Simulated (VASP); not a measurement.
# Er (P6_3/mmc) in VASP: notebook, part 3 of 3

VASP 6.6.1. Earlier steps stand in the parts before.

**4. Single point, PBEsol, collinear spin, ferromagnetic start (32.48 Å³/atom)**

This run uses another cell than the first one, of 32.48 Å³/atom.

INCAR reads:

```
PREC = Accurate
ENCUT = 520
EDIFF = 1E-6
ISMEAR = -1
SIGMA = 0.05
LREAL = F
LASPH = T
NELM = 150
ALGO = Normal
ISIF = 2
LWAVE = F
LCHARG = F
ISPIN = 2
MAGMOM = 3 3
LORBIT = 11
LMAXMIX = 6
GGA = PS
NBANDS = 33
```

KPOINTS reads:

```
regular mesh
0
Gamma
  9 9 5
```

POSCAR reads:

```
Er
1.0
    3.6285981124      0.0000000000      0.0000000000
   -1.8142990562      3.1424581455      0.0000000000
    0.0000000000      0.0000000000      5.6969846840
Er
2
Direct
    0.6666666667      0.3333333333      0.7500000000
    0.3333333333      0.6666666667      0.2500000000
```

Potentials or basis: VASP PAW PBE potentials, release 64 (Er).

Run with:

```
cat potpaw_PBE.64/Er/POTCAR > POTCAR
mpirun -np 1 vasp_std > vasp.out
```

OUTCAR:

```text
PREC = Accurate
   ENCUT = 520
   EDIFF = 1E-6
   ISMEAR = -1
   LREAL = F
   LASPH = T
   NELM = 150
   ISIF = 2
   ISPIN = 2
   LORBIT = 11
   GGA = PS

 ion  position               nearest neighbor table
   1  0.667  0.333  0.750-   2 3.54   2 3.54   2 3.54   2 3.54   2 3.54   2 3.54
   2  0.333  0.667  0.250-   1 3.54   1 3.54   1 3.54   1 3.54   1 3.54   1 3.54

  LATTYP: Found a hexagonal cell.
 ALAT       =     3.6285981124
 C/A-ratio  =     1.5700236035

  Lattice vectors:

 A1 = (   3.6285981124,   0.0000000000,   0.0000000000)
 A2 = (  -1.8142990562,   3.1424581455,   0.0000000000)
 A3 = (   0.0000000000,   0.0000000000,   5.6969846840)

Analysis of symmetry for initial positions (statically):
=====================================================================
 Subroutine PRICEL returns:
 Original cell was already a primitive cell.

 Routine SETGRP: Setting up the symmetry group for a
 hexagonal supercell.

 Subroutine GETGRP returns: Found 24 space group operations
 (whereof 12 operations were pure point group operations)
 out of a pool of 24 trial point group operations.

The static configuration has the point symmetry D_3d.
 The point group associated with its full space group is D_6h.

Analysis of symmetry for dynamics (positions and initial velocities):
=====================================================================
 Subroutine PRICEL returns:
 Original cell was already a primitive cell.

 Routine SETGRP: Setting up the symmetry group for a
 hexagonal supercell.

 Subroutine GETGRP returns: Found 24 space group operations
 (whereof 12 operations were pure point group operations)
 out of a pool of 24 trial point group operations.

The dynamic configuration has the point symmetry D_3d.
 The point group associated with its full space group is D_6h.

Analysis of structural, dynamic, and magnetic symmetry:
[... 146 lines left out ...]
 maximum number of plane-waves:      1773
 NGX is ok and might be reduce to    28

 number of electron      43.9999986 magnetization       4.4080197

 Free energy of the ion-electron system (eV)
  ---------------------------------------------------
  ext. energy  EPLUGINS =         0.00000000
  ---------------------------------------------------
  free energy    TOTEN  =       -10.42085956 eV

  energy without entropy =      -10.16823124  energy(sigma->0) =      -10.29454540

 E-fermi :   2.0625     XC(G=0): -10.0591

 val. band max:        2.0623258078   @ k =   0.3333   0.2222   0.2000
 cond. band min:       2.0626144488   @ k =   0.2222  -0.0000   0.4000
 fundamental gap:      0.0002886410
 Fermi energy:         2.0624955672

 spin component 1

 k-point     1 :       0.0000    0.0000    0.0000
  band No.  band energies     occupation
      1     -47.2052      1.00000
      2     -47.1626      1.00000
      3     -21.5333      1.00000
      4     -21.1832      1.00000
      5     -21.1832      1.00000
      6     -21.0944      1.00000
[... 853 lines left out ...]
     32       7.8038      0.00000
     33       8.2113      0.00000

 [... further k-points ...]

 spin component 2

 k-point     1 :       0.0000    0.0000    0.0000
  band No.  band energies     occupation
      1     -46.2026      1.00000
      2     -46.1555      1.00000
      3     -20.9241      1.00000
      4     -20.4755      1.00000
      5     -20.4755      1.00000
      6     -20.3787      1.00000
[... 853 lines left out ...]
     32       7.9108      0.00000
     33       8.3845      0.00000

 [... further k-points ...]
[... 5 lines left out ...]
  --------------------------------------------------------------------------------------
  -------------------------------------------------------------------------------------
  Total       -0.6948390     -0.6948390     -0.3838122      0.0000000     -0.0000000      0.0000000
  in kB      -17.1372591    -17.1372591     -9.4662065      0.0000000     -0.0000000      0.0000000
  external PRESSURE =     -14.5802416 kB  Pullay stress =       0.0000000 kB

 VOLUME and BASIS-vectors are now :
 -----------------------------------------------------------------------------
  energy-cutoff  :      520.00
  volume of cell :       64.96
      direct lattice vectors                 reciprocal lattice vectors
     3.628598112  0.000000000  0.000000000     0.275588525  0.159111109  0.000000000
    -1.814299056  3.142458146  0.000000000     0.000000000  0.318222218  0.000000000
     0.000000000  0.000000000  5.696984684     0.000000000  0.000000000  0.175531453

 POSITION                                       TOTAL-FORCE (eV/Angst)
 -----------------------------------------------------------------------------------
      1.81430      1.04749      4.27274        -0.000000      0.000000      0.000000
     -0.00000      2.09497      1.42425         0.000000     -0.000000     -0.000000
 -----------------------------------------------------------------------------------
    total drift:                               -0.000000      0.000000     -0.000000

  FREE ENERGIE OF THE ION-ELECTRON SYSTEM (eV)
  ---------------------------------------------------
  free  energy   TOTEN  =       -10.4208595646 eV

  energy  without entropy=      -10.1682312366  energy(sigma->0) =      -10.29454540

 total charge

# of ion       s       p       d       f       tot
--------------------------------------------------
    1        2.136   5.743   0.353  11.397  19.629
    2        2.136   5.743   0.353  11.397  19.629
--------------------------------------------------
tot          4.271  11.486   0.707  22.794  39.258

 magnetization (x)

# of ion       s       p       d       f       tot
--------------------------------------------------
    1        0.002  -0.029  -0.031   2.385   2.327
    2        0.002  -0.029  -0.031   2.385   2.327
--------------------------------------------------
tot          0.004  -0.058  -0.062   4.770   4.654
```

It took 12 min on 1 thread of Intel Xeon Platinum 8488C (Sapphire Rapids), shared host; peak memory 0.29 GiB.

Results:

```
Free energy                                           : -10.4209 eV
Pressure                                              : -1.5 GPa
Net moment                                            : 4.41 μB per cell
Site moments                                          : Er +2.33 μB
Valence electrons inside the program's atomic spheres : Er 19.63
```

Stress tensor (GPa, compression positive):
```
-1.71  0.00  0.00
 0.00 -1.71  0.00
 0.00  0.00 -0.95
```

Levels at points of the mesh, in eV from the Fermi level:
Spin up:
```csv
k point,band 21,band 22,band 23,band 24,band 25,band 26,band 27,band 28
"(0.00, 0.00, 0.00)",-1.79,-1.73,-1.70,-1.70,1.22,2.52,2.52,2.92
```
Spin down:
| k point | band 16 | band 17 | band 18 | band 19 | band 20 | band 21 | band 22 | band 23 | band 24 | band 25 |
| --- | --- | --- | --- | --- | --- | --- | --- | --- | --- | --- |
| (0.00, 0.00, 0.00) | -0.08 | -0.08 | -0.06 | -0.06 | -0.04 | 0.02 | 0.02 | 0.03 | 0.09 | 1.24 |

Caveat: the magnetic or orbital state may not be the lowest; the PAW data sets were made with another functional, which shifts forces and pressure a little; spin-orbit coupling is left out, which moves the levels of the heavy elements; semilocal functionals describe open f shells poorly, which spoils levels, moments and volumes. The state reached can hang on the start; a lower one may exist.

**5. Single point, PBE, collinear spin, ferromagnetic start**

INCAR reads:

```
PREC = Accurate
ENCUT = 690
EDIFF = 1E-6
ISMEAR = -1
SIGMA = 0.05
LREAL = F
LASPH = T
NELM = 300
ALGO = All
ISIF = 2
LWAVE = F
LCHARG = F
ISPIN = 2
MAGMOM = 3 3
LORBIT = 11
LMAXMIX = 6
GGA = PE
NBANDS = 33
GGA_COMPAT = F
ISEARCH = 1
KPAR = 4
```

KPOINTS reads:

```
Automatic mesh
0
Gamma
  5 5 3
```

POSCAR reads:

```
Er
1.0
    3.5588000000      0.0000000000      0.0000000000
   -1.7794000000      3.0820112070      0.0000000000
    0.0000000000      0.0000000000      5.5874000000
Er
2
Direct
    0.6666666667      0.3333333333      0.7500000000
    0.3333333333      0.6666666667      0.2500000000
```

Potentials or basis: VASP PAW PBE potentials, release 64 (Er).

Run with:

```
cat potpaw_PBE.64/Er/POTCAR > POTCAR
mpirun -np 4 vasp_std > vasp.out
```

OUTCAR:

```text
PREC = Accurate
   ENCUT = 690
   EDIFF = 1E-6
   ISMEAR = -1
   LREAL = F
   LASPH = T
   NELM = 300
   ISIF = 2
   ISPIN = 2
   LORBIT = 11
   GGA = PE

 ion  position               nearest neighbor table
   1  0.667  0.333  0.750-   2 3.47   2 3.47   2 3.47   2 3.47   2 3.47   2 3.47
   2  0.333  0.667  0.250-   1 3.47   1 3.47   1 3.47   1 3.47   1 3.47   1 3.47

  LATTYP: Found a hexagonal cell.
 ALAT       =     3.5588000000
 C/A-ratio  =     1.5700236035

  Lattice vectors:

 A1 = (   3.5588000000,   0.0000000000,   0.0000000000)
 A2 = (  -1.7794000000,   3.0820112070,   0.0000000000)
 A3 = (   0.0000000000,   0.0000000000,   5.5874000000)

Analysis of symmetry for initial positions (statically):
=====================================================================
 Subroutine PRICEL returns:
 Original cell was already a primitive cell.
[... 546 lines left out ...]
      2     -45.8152      1.00000
      3     -20.6965      1.00000
      4     -20.0730      1.00000
      5     -20.0730      1.00000
      6     -19.9599      1.00000
[... 349 lines left out ...]
     32       9.2236      0.00000
     33       9.9631      0.00000

------------------------ aborting loop because EDIFF is reached ----------------------------------------

  FORCE on cell =-STRESS in cart. coord.  units (eV):
  Direction    XX          YY          ZZ          XY          YZ          ZX
  --------------------------------------------------------------------------------------
  -------------------------------------------------------------------------------------
  Total        1.2180141      1.2180141      1.4817646      0.0000000     -0.0000000      0.0000000
  in kB       31.8430994     31.8430994     38.7384491      0.0000000     -0.0000000      0.0000000
  external PRESSURE =      34.1415493 kB  Pullay stress =       0.0000000 kB

 VOLUME and BASIS-vectors are now :
 -----------------------------------------------------------------------------
  energy-cutoff  :      690.00
  volume of cell :       61.28
      direct lattice vectors                 reciprocal lattice vectors
     3.558800000  0.000000000  0.000000000     0.280993593  0.162231727  0.000000000
    -1.779400000  3.082011207  0.000000000     0.000000000  0.324463454  0.000000000
     0.000000000  0.000000000  5.587400000     0.000000000  0.000000000  0.178974120

 POSITION                                       TOTAL-FORCE (eV/Angst)
 -----------------------------------------------------------------------------------
      1.77940      1.02734      4.19055        -0.000000      0.000000      0.000000
     -0.00000      2.05467      1.39685         0.000000     -0.000000      0.000000
 -----------------------------------------------------------------------------------
    total drift:                                0.000000     -0.000000      0.000000

  FREE ENERGIE OF THE ION-ELECTRON SYSTEM (eV)
  ---------------------------------------------------
  free  energy   TOTEN  =       -10.1848864305 eV

  energy  without entropy=      -10.0450345478  energy(sigma->0) =      -10.11496049

 total charge

# of ion       s       p       d       f       tot
--------------------------------------------------
    1        2.141   5.756   0.411  11.343  19.652
    2        2.141   5.756   0.411  11.343  19.652
--------------------------------------------------
tot          4.282  11.513   0.822  22.686  39.303

 magnetization (x)

# of ion       s       p       d       f       tot
--------------------------------------------------
    1        0.002  -0.022   0.004   2.441   2.426
    2        0.002  -0.022   0.004   2.441   2.426
--------------------------------------------------
tot          0.005  -0.044   0.009   4.882   4.851
```

It took 4.7 min on 4 MPI ranks of Intel Xeon Platinum 8259CL at 2.50GHz (Skylake/Cascade Lake), shared host; peak memory 0.29 GiB.

What came out:

* Free energy: -10.1849 eV
* Pressure: 3.4 GPa
* Net moment: 4.83 μB per cell
* Site moments: Er +2.43 μB
* Valence electrons inside the program's atomic spheres: Er 19.65

Caveat: the k points lie up to 0.41 Å⁻¹ apart; the magnetic or orbital state may not be the lowest; spin-orbit coupling is left out, which moves the levels of the heavy elements; semilocal functionals describe open f shells poorly, which spoils levels, moments and volumes. The state reached can hang on the start; a lower one may exist.

**6. The runs side by side**

| level | spin | cell | k mesh | cutoff (eV) | second try | gap on the mesh (eV) | pressure (GPa) | moment (μB) |
| --- | --- | --- | --- | --- | --- | --- | --- | --- |
| PBEsol | off | a = 3.559, b = 3.559, c = 5.587 Å, angles 90.0, 90.0, 120.0°, 2 atoms | 7 × 7 × 4 | 690 | not_converged | none | -0.4 | - |
| PBEsol | collinear, ferromagnetic start | a = 3.582, b = 3.582, c = 5.624 Å, angles 90.0, 90.0, 120.0°, 2 atoms | 9 × 9 × 5 | 520 | - | none | -0.5 | 4.59 |
| PBEsol | collinear, ferromagnetic start | a = 3.629, b = 3.629, c = 5.697 Å, angles 90.0, 90.0, 120.0°, 2 atoms | 9 × 9 × 5 | 520 | - | none | -1.5 | 4.41 |
| PBE | collinear, ferromagnetic start | a = 3.559, b = 3.559, c = 5.587 Å, angles 90.0, 90.0, 120.0°, 2 atoms | 5 × 5 × 3 | 690 | not_converged | none | 3.4 | 4.83 |

Alike in all rows: task single point; potentials or basis VASP PAW PBE potentials, release 64 (Er); smearing fermi-dirac 0.05 eV.

Caveats: some runs use coarse meshes; spin-orbit coupling is left out, which moves the levels of the heavy elements; semilocal functionals describe open f shells poorly, which spoils levels, moments and volumes; the PAW data sets were made with another functional, which shifts forces and pressure a little (at least some runs); the magnetic or orbital state may not be the lowest (at least some runs).

Total energies depend on the potentials used, so only differences within one code and one set of settings carry meaning.
